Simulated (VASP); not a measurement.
Write the native input for VASP 6.6.1 that does the following.

| Item | Value |
| --- | --- |
| Task | single point |
| Functional | r2SCAN |
| Potentials or basis | VASP PAW PBE potentials, release 64 (Hf_pv, B) |
| Cutoff | 550 eV |
| k mesh | 10 × 10 × 10 |
| Occupations | methfessel-paxton, width 0.1 eV |
| Spin | non-collinear spin, zero start, spin-orbit coupling |
| Starting moments | [[0.0, 0.0, 0.0], [0.0, 0.0, 0.0]] μB |
| Dipole correction | no |
| Further INCAR settings | ALGO = Normal; EDIFF = 1e-06; NBANDS = 25 |

HfB:

```
Hf B
1.0
     0.00000    2.31000    2.31000
     2.31000    0.00000    2.31000
     2.31000    2.31000    0.00000
Hf B
1 1
Direct
  0.50000 0.50000 0.50000
  0.00000 0.00000 0.00000
```

These files were run (other wordings do the same):

POSCAR

```
HfB
1.0
    0.0000000000      2.3100000000      2.3100000000
    2.3100000000      0.0000000000      2.3100000000
    2.3100000000      2.3100000000      0.0000000000
Hf B
1 1
Direct
    0.5000000000      0.5000000000      0.5000000000
    0.0000000000      0.0000000000      0.0000000000
```

INCAR.step1

```
SYSTEM = HfB
PREC     = Accurate       ! precision mode
ENCUT    = 550            ! plane-wave cutoff, eV
ISMEAR   = 1              ! smearing method
SIGMA    = 0.1            ! smearing width, eV
LREAL    = .FALSE.        ! projectors in reciprocal space
LASPH    = .TRUE.         ! aspherical terms in the spheres
NELM     = 200            ! most SCF steps
MAGMOM   = 0 0 0 0 0 0    ! initial moments
LSORBIT  = .TRUE.         ! spin-orbit coupling
GGA_COMPAT= .FALSE.      
LMAXMIX  = 4              ! l up to which the mixer works
NBANDS   = 25             ! bands
GGA      = PE             ! functional
ALGO     = Normal         ! electronic algorithm
EDIFF    = 1E-5           ! SCF threshold, eV
LWAVE    = .TRUE.         ! write WAVECAR
LCHARG   = .FALSE.        ! write CHGCAR
```

INCAR.step2

```
SYSTEM = HfB
PREC     = Accurate       ! precision mode
ENCUT    = 550            ! plane-wave cutoff, eV
EDIFF    = 1E-6           ! SCF threshold, eV
ISMEAR   = 1              ! smearing method
SIGMA    = 0.1            ! smearing width, eV
LREAL    = .FALSE.        ! projectors in reciprocal space
LASPH    = .TRUE.         ! aspherical terms in the spheres
NELM     = 200            ! most SCF steps
ALGO     = Normal         ! electronic algorithm
ISIF     = 2              ! what is computed and relaxed
LWAVE    = .FALSE.        ! write WAVECAR
LCHARG   = .FALSE.        ! write CHGCAR
MAGMOM   = 0 0 0 0 0 0    ! initial moments
LORBIT   = 11             ! projections on sites
LSORBIT  = .TRUE.         ! spin-orbit coupling
GGA_COMPAT= .FALSE.      
LORBMOM  = .TRUE.       
LMAXMIX  = 4              ! l up to which the mixer works
METAGGA  = R2SCAN         ! meta-GGA
LMIXTAU  = .TRUE.       
NBANDS   = 25             ! bands
ISTART   = 1
```

KPOINTS

```
regular mesh
0
G
  10 10 10
  0 0 0
```

Potentials or basis: VASP PAW PBE potentials, release 64 (Hf_pv, B).

Run with:

```console
$ cat potpaw_PBE.64/Hf_pv/POTCAR potpaw_PBE.64/B/POTCAR > POTCAR
$ cp INCAR.step1 INCAR
$ mpirun -np 1 vasp_ncl > vasp.out
$ cp INCAR.step2 INCAR
$ mpirun -np 1 vasp_ncl > vasp.out
```

Results of the run:

```
Pressure                                              : 29.0 GPa
Net moment                                            : 0.00 μB per cell
Valence electrons inside the program's atomic spheres : Hf 8.96; B 1.97
```

Caveat: the cell stands under pressure; the PAW data sets were made with another functional, which shifts forces and pressure a little.

Wall time 8.5 min on 1 thread of Intel Xeon 8481C (shared host), peak memory 0.31 GiB.
